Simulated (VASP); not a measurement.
A run of VASP 6.6.1:

Contents of INCAR:

```
SYSTEM = InSe2
PREC = Accurate
ENCUT = 500
EDIFF = 1E-6
ISMEAR = 0
SIGMA = 0.15
LREAL = .False.
LASPH = .True.
NELM = 120
ALGO = Normal
ISIF = 2
LWAVE = .False.
LCHARG = .False.
GGA = PS
NBANDS = 34
GGA_COMPAT = .False.
```

The input KPOINTS:

```
regular mesh
0
Gamma
  12 12 6
  0 0 0
```

The input POSCAR:

```
InSe2
1.0
    4.1434546435      0.0000000000      0.0000000000
    0.0000000000      4.1434546435      0.0000000000
    0.0000000000      0.0000000000      8.4165994173
In Se
2 4
Direct
    0.0000000000      0.5000000000      0.7051305474
    0.5000000000      0.0000000000      0.2948694526
    0.0000000000      0.5000000000      0.3669976431
    0.5000000000      0.0000000000      0.6330023569
    0.0000000000      0.0000000000      0.0000000000
    0.5000000000      0.5000000000      0.0000000000
```

Potentials or basis: VASP PAW PBE potentials, release 64 (In_d, Se).

The run is started by

```sh
$ cat potpaw_PBE.64/In_d/POTCAR potpaw_PBE.64/Se/POTCAR > POTCAR
$ mpirun -np 1 vasp_std > vasp.out
```

Hardware: 1 thread of Oxide Virtual Turin-like Processor (shared host).

Question: How long does it take, and how much memory?

Answer: It took 8.1 min on 1 thread of Oxide Virtual Turin-like Processor, on a shared host, peak memory 0.48 GiB. Counts: scf iterations 13, k points 112.
